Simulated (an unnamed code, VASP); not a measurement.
# GaSb in VASP and in the unnamed code

```xyz
2
Lattice="0.0000 3.0590 3.0590 3.0590 0.0000 3.0590 3.0590 3.0590 0.0000" Properties=species:S:1:pos:R:3 pbc="T T T"
Sb    4.5885    4.5885    4.5885
Ga    0.0000    0.0000    0.0000
```

Alike in both runs: functional HF; k mesh 4 × 4 × 4; occupations fermi-dirac, width 0.05 eV; no spin polarisation.

```csv
,VASP,unnamed code
version,VASP 6.6.1,unnamed code
potentials or method,"VASP PAW PBE potentials, release 64 (Sb_d_GW, Ga_d)",unnamed-code PAW
plane-wave cutoff (eV),400,420
valence electrons in the cell,28,28
task,single point,band structure
```

|  | VASP | unnamed code | unnamed code less VASP |
| --- | --- | --- | --- |
| gap on the k mesh at the Fermi level (eV) | 6.41 | 6.26 | -0.151 |
| least direct gap on the mesh (eV) | 6.90 | 6.75 | -0.150 |

VASP's potentials were made for PBE, not for HF. With one functional, cell and mesh, what is left measures potentials, basis and numerics.

The k mesh is coarse, so the values compare programs but aren't converged. Neither program's run includes spin-orbit coupling.

Cost of the runs:

|  | VASP | unnamed code |
| --- | --- | --- |
| wall time | not given | 139 s |
| run on | 1 core | 2 threads |
| processor | Intel Xeon 6975P-C (Granite Rapids) | Intel Xeon at 2.7 GHz |
| launch command | `mpirun -np 1 vasp_std > vasp.out` | `dft run input.yaml --threads 2 --pin off --max-ram 5632MiB --backend cpu --events-out ev --progress --plain --runs-dir out` |

Each time is that of a single run on a shared host, so it is rough. A run may also have computed things that aren't shown. The unnamed code was a development build. These times show the scale of the cost.
